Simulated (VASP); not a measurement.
# Sb in VASP: single point with PBE

Aim: the single point of Sb with PBE.

All numbers are computed with VASP 6.6.1; they aren't measurements. Logs are shortened: lines on timing, memory, paths and dates and some standing lists are left out, and cuts for length are marked.

## (1) The cell of the first run

The cell holds a sheet with vacuum, 2 atoms: a = 4.120 Å, b = 4.120 Å, c = 27.100 Å, α = 90.00°, β = 90.00°, γ = 120.00°.

## (2) Single point, PBE

INCAR

```
SYSTEM = Sb
PREC = Accurate
ENCUT = 400
EDIFF = 1E-6
ISMEAR = 0
SIGMA = 0.03
LREAL = .FALSE.
LASPH = .TRUE.
NELM = 120
ALGO = Normal
ISIF = 2
LWAVE = .FALSE.
LCHARG = .FALSE.
LDIPOL = .TRUE.
IDIPOL = 3
DIPOL = 0.5 0.5 0.289
GGA = PE
NBANDS = 12
GGA_COMPAT = .FALSE.
NELMDL = -8
```

KPOINTS

```
Automatic mesh
0
G
  12 12 1
  0 0 0
```

POSCAR

```
Sb
1.0
    4.1204333443      0.0000000000      0.0000000000
   -2.0602166722      3.5683999508      0.0000000000
    0.0000000000      0.0000000000     27.1000000030
Sb
2
Direct
    0.3333333333      0.6666666667      0.2585945616
    0.6666666667      0.3333333333      0.3188962132
```

Potentials or basis: VASP PAW PBE potentials, release 64 (Sb).

The run is started by

```
$ cat potpaw_PBE.64/Sb/POTCAR > POTCAR
$ mpirun -np 1 vasp_std > vasp.out
```

OUTCAR:

```text
SYSTEM = Sb
   PREC = Accurate
   ENCUT = 400
   EDIFF = 1E-6
   ISMEAR = 0
   LREAL = .FALSE.
   LASPH = .TRUE.
   NELM = 120
   ISIF = 2
   GGA = PE
   NELMDL = -8

 ion  position               nearest neighbor table
   1  0.333  0.667  0.259-   2 2.89   2 2.89   2 2.89
   2  0.667  0.333  0.319-   1 2.89   1 2.89   1 2.89

  LATTYP: Found a hexagonal cell.
 ALAT       =     4.1204333443
 C/A-ratio  =     6.5769781328

  Lattice vectors:

 A1 = (   4.1204333443,   0.0000000000,   0.0000000000)
 A2 = (  -2.0602166722,   3.5683999508,   0.0000000000)
 A3 = (   0.0000000000,   0.0000000000,  27.1000000030)

Analysis of symmetry for initial positions (statically):
=====================================================================
 Subroutine PRICEL returns:
 Original cell was already a primitive cell.

 Routine SETGRP: Setting up the symmetry group for a
 hexagonal supercell.

 Subroutine GETGRP returns: Found 12 space group operations
 (whereof  6 operations were pure point group operations)
 out of a pool of 24 trial point group operations.

The static configuration has the point symmetry C_3v.
 The point group associated with its full space group is D_3d.

Analysis of symmetry for dynamics (positions and initial velocities):
=====================================================================
 Subroutine PRICEL returns:
 Original cell was already a primitive cell.

 Routine SETGRP: Setting up the symmetry group for a
 hexagonal supercell.

 Subroutine GETGRP returns: Found 12 space group operations
 (whereof  6 operations were pure point group operations)
 out of a pool of 24 trial point group operations.

The dynamic configuration has the point symmetry C_3v.
 The point group associated with its full space group is D_3d.

 Subroutine INISYM returns: Found 12 space group operations
 (whereof  6 operations are pure point group operations),
 and found     1 'primitive' translations

----------------------------------------------------------------------------------------

                                     Primitive cell

  volume of cell :     398.4609

  direct lattice vectors                    reciprocal lattice vectors
     4.120433344  0.000000000  0.000000000     0.242692920  0.140118823  0.000000000
    -2.060216672  3.568399951  0.000000000     0.000000000  0.280237645  0.000000000
     0.000000000  0.000000000 27.100000003     0.000000000  0.000000000  0.036900369

  length of vectors
     4.120433344  4.120433344 27.100000003     0.280237645  0.280237645  0.036900369

  position of ions in fractional coordinates (direct lattice)
     0.333333333  0.666666667  0.258594562
     0.666666667  0.333333333  0.318896213

  ion indices of the primitive-cell ions
   primitive index   ion index
                 1           1
                 2           2

----------------------------------------------------------------------------------------

 KPOINTS: Automatic mesh

Automatic generation of k-mesh.
 Grid dimensions read from file:
 generate k-points for:   12   12    1

 Generating k-lattice:

  Cartesian coordinates                     Fractional coordinates (reciprocal lattice)
     0.020224410  0.011676569  0.000000000     0.083333333  0.000000000  0.000000000
     0.000000000  0.023353137  0.000000000     0.000000000  0.083333333  0.000000000
     0.000000000  0.000000000  0.036900369     0.000000000  0.000000000  1.000000000

  Length of vectors
     0.023353137  0.023353137  0.036900369

  Shift w.r.t. Gamma in fractional coordinates (k-lattice)
     0.000000000  0.000000000  0.000000000

 Subroutine IBZKPT returns following result:
 ===========================================

 Found     19 irreducible k-points:

 Following reciprocal coordinates:
            Coordinates               Weight
  0.000000  0.000000  0.000000      1.000000
  0.083333 -0.000000  0.000000      6.000000
  0.166667 -0.000000  0.000000      6.000000
  0.250000 -0.000000  0.000000      6.000000
  0.333333  0.000000  0.000000      6.000000
  0.416667  0.000000  0.000000      6.000000
[... 11 lines left out ...]
  0.333333  0.250000  0.000000     12.000000
  0.333333  0.333333  0.000000      2.000000
   k-points           NKPTS =     19   k-points in BZ     NKDIM =     19   number of bands    NBANDS=     12
   number of dos      NEDOS =    301   number of ions     NIONS =      2
   total plane-waves  NPLWV = 141120
   dimension x,y,z NGX =    28 NGY =   28 NGZ =  180
   dimension x,y,z NGXF=    56 NGYF=   56 NGZF=  360
   ions per type =               2
   NGX,Y,Z   is equivalent  to a cutoff of  11.30, 11.30, 11.04 a.u.
   NGXF,Y,Z  is equivalent  to a cutoff of  22.59, 22.59, 22.08 a.u.
 SYSTEM =  Sb
   PREC   = accura    normal or accurate (medium, high low for compatibility)
   ISTART =      0    job   : 0-new  1-cont  2-samecut
   ICHARG =      2    charge: 1-file 2-atom 10-const
   ISPIN  =      1    spin polarized calculation?
   LNONCOLLINEAR =      F non collinear calculations
   LSORBIT =      F    spin-orbit coupling
   LASPH  =      T    aspherical Exc in radial PAW
   ENCUT  =  400.0 eV  29.40 Ry    5.42 a.u.   6.72  6.72 44.19*2*pi/ulx,y,z
   NELM   =    120;   NELMIN=  2; NELMDL= -8     # of ELM steps
   EDIFF  = 0.1E-05   stopping-criterion for ELM
   LREAL  =      F    real-space projection
   EDIFFG = 0.1E-04   stopping-criterion for IOM
   NSW    =      0    number of steps for IOM
   IBRION =     -1    ionic relax: 0-MD 1-quasi-New 2-CG
   NFREE  =      0    steps in history (QN), initial steepest desc. (CG)
   ISIF   =      2    stress and relaxation
   ISYM   =      2    0-nonsym 1-usesym 2-fastsym
   POTIM  = 0.5000    time-step for ionic-motion
   TEBEG  =    0.0;   TEEND  =   0.0 temperature during run
   PSTRESS=    0.0 pullay stress
   NELECT =      10.0000    total number of electrons
   NUPDOWN=      -1.0000    fix difference up-down
   EMIN   =  10.00;   EMAX   =-10.00  energy-range for DOS
   EFERMI =   0.00;   METHOD = LEGACY
   ISMEAR =     0;   SIGMA  =   0.03  broadening in eV -4-tet -1-fermi 0-gaus
   EFERMI_NEDOS =   21; number of points for ismear=-14 and -15
   IALGO  =     38    algorithm
   IMIX   =      4    mixing-type and parameters
     AMIX     =   0.40;   BMIX     =  1.00
     AMIX_MAG =   1.60;   BMIX_MAG =  1.00
  volume/ion in A,a.u.               =     199.23      1344.47
  Fermi-wavevector in a.u.,A,eV,Ry     =   0.479306  0.905757  3.125725  0.229734
  Thomas-Fermi vector in A             =   1.476252
   LORBIT       =      0    0 simple, 1 ext, 2 COOP (PROOUT), +10 PAW based schemes
   GGA     = PE    functional components
   LHFCALC =     F    Hartree Fock is set to
   AEXX    =    0.0000 exact exchange contribution
   IVDW    =     0    specifies the selected vdW correction
   LEPSILON=     F    determine dielectric tensor
   LRPA    =     F    only Hartree local field effects (RPA)
 non-spin polarized calculation
 Gauss-broadening in eV      SIGMA  =   0.03
  energy-cutoff  :      400.00
  volume of cell :      398.46
 maximum number of plane-waves:      7281
 NGX is ok and might be reduce to    28

 dipolmoment           0.000000      0.000000      0.000001 electrons x Angstroem

 number of electron      10.0000001 magnetization

 dipolmoment           0.000000      0.000000     -0.000000 electrons x Angstroem

 Free energy of the ion-electron system (eV)
  ---------------------------------------------------
  ext. energy  EPLUGINS =         0.00000000
  ---------------------------------------------------
  free energy    TOTEN  =        -8.10617231 eV

  energy without entropy =       -8.10617231  energy(sigma->0) =       -8.10617231

 E-fermi :  -3.0088     XC(G=0):  -1.9861

 val. band max:       -3.1459909202   @ k =   0.0000   0.0000   0.0000
 cond. band min:      -1.8331949432   @ k =   0.3333   0.0000   0.0000
 fundamental gap:      1.3127959770
 Fermi energy:        -3.0088246301

 k-point     1 :       0.0000    0.0000    0.0000
  band No.  band energies     occupation
      1     -14.3988      2.00000
      2      -9.3889      2.00000
      3      -3.6837      2.00000
      4      -3.1460      2.00000
      5      -3.1460      2.00000
      6      -1.5855      0.00000
      7      -0.3381      0.00000
      8      -0.3381      0.00000
      9       1.1913      0.00000
     10       1.4515      0.00000
     11       1.8973      0.00000
     12       2.1935      0.00000

 k-point     2 :       0.0833   -0.0000    0.0000
  band No.  band energies     occupation
      1     -14.3253      2.00000
      2      -9.3878      2.00000
      3      -3.8686      2.00000
      4      -3.6523      2.00000
      5      -3.3146      2.00000
      6      -1.0788      0.00000
      7      -0.4320      0.00000
      8      -0.1731      0.00000
      9       1.2885      0.00000
     10       1.5349      0.00000
     11       1.9786      0.00000
     12       2.2770      0.00000

 k-point     3 :       0.1667   -0.0000    0.0000
  band No.  band energies     occupation
      1     -14.1071      2.00000
      2      -9.4195      2.00000
      3      -4.9265      2.00000
      4      -3.6896      2.00000
      5      -3.5918      2.00000
      6      -1.3498      0.00000
      7       0.1499      0.00000
      8       0.1502      0.00000
      9       1.5283      0.00000
     10       1.7755      0.00000
     11       2.2125      0.00000
     12       2.5163      0.00000
[... 211 lines left out ...]
 k-point    18 :       0.3333    0.2500    0.0000
  band No.  band energies     occupation
      1     -12.0967      2.00000
      2     -11.1297      2.00000
      3      -6.4708      2.00000
      4      -5.2461      2.00000
      5      -4.5474      2.00000
      6      -1.3881      0.00000
      7       0.1179      0.00000
      8       0.5730      0.00000
      9       3.1260      0.00000
     10       3.7097      0.00000
     11       3.9738      0.00000
     12       4.3119      0.00000

 k-point    19 :       0.3333    0.3333    0.0000
  band No.  band energies     occupation
      1     -11.6031      2.00000
      2     -11.6031      2.00000
      3      -6.6399      2.00000
      4      -4.8895      2.00000
      5      -4.8895      2.00000
      6      -1.5836      0.00000
      7       0.4860      0.00000
      8       0.4860      0.00000
      9       3.4950      0.00000
     10       4.1321      0.00000
     11       4.1321      0.00000
     12       4.6017      0.00000

------------------------ aborting loop because EDIFF is reached ----------------------------------------

 vacuum level on the upper side and lower side of the slab       (xc-potential included)        -0.008        -0.008

  FORCE on cell =-STRESS in cart. coord.  units (eV):
  Direction    XX          YY          ZZ          XY          YZ          ZX
  --------------------------------------------------------------------------------------
  -------------------------------------------------------------------------------------
  Total        0.0483930      0.0483930      0.1395030     -0.0000000      0.0000000     -0.0000000
  in kB        0.1945841      0.1945841      0.5609298     -0.0000000      0.0000000     -0.0000000
  external PRESSURE =       0.3166994 kB  Pullay stress =       0.0000000 kB

 VOLUME and BASIS-vectors are now :
 -----------------------------------------------------------------------------
  energy-cutoff  :      400.00
  volume of cell :      398.46
      direct lattice vectors                 reciprocal lattice vectors
     4.120433344  0.000000000  0.000000000     0.242692920  0.140118823  0.000000000
    -2.060216672  3.568399951  0.000000000     0.000000000  0.280237645  0.000000000
     0.000000000  0.000000000 27.100000003     0.000000000  0.000000000  0.036900369

 POSITION                                       TOTAL-FORCE (eV/Angst)
 -----------------------------------------------------------------------------------
     -0.00000      2.37893      7.00791         0.000000      0.000000     -0.088596
      2.06022      1.18947      8.64209         0.000000      0.000000      0.088596
 -----------------------------------------------------------------------------------
    total drift:                               -0.000000     -0.000000     -0.000003

  FREE ENERGIE OF THE ION-ELECTRON SYSTEM (eV)
  ---------------------------------------------------
  free  energy   TOTEN  =        -8.1061723133 eV

  energy  without entropy=       -8.1061723133  energy(sigma->0) =       -8.10617231

 vacuum level on the upper side and lower side of the slab         1.716         1.716
```

Run time: 1.7 min. Hardware: 1 thread of Intel Xeon 8481C, shared host; peak memory 0.35 GiB.

Results:

| Property | Result |
| --- | --- |
| Free energy | -8.1062 eV |
| Largest force | 0.089 eV/Å |
| Band gap on the k mesh | 1.31 eV (least direct gap 1.56 eV) |

Forces on the atoms (eV/Å):
```
Sb   0.000  0.000 -0.089
Sb   0.000  0.000  0.089
```

Levels at points of the mesh, in eV from the valence-band top:
| k point | band 2 | band 3 | band 4 | band 5 | band 6 | band 7 | band 8 | band 9 |
| --- | --- | --- | --- | --- | --- | --- | --- | --- |
| (0.00, 0.00, 0.00) | -6.24 | -0.54 | 0.00 | 0.00 | 1.56 | 2.81 | 2.81 | 4.34 |
| (0.50, 0.00, 0.00) | -7.75 | -2.90 | -1.55 | -1.41 | 1.65 | 2.51 | 3.59 | 5.12 |

Caveat: spin-orbit coupling is left out, which moves the levels of the heavy elements.
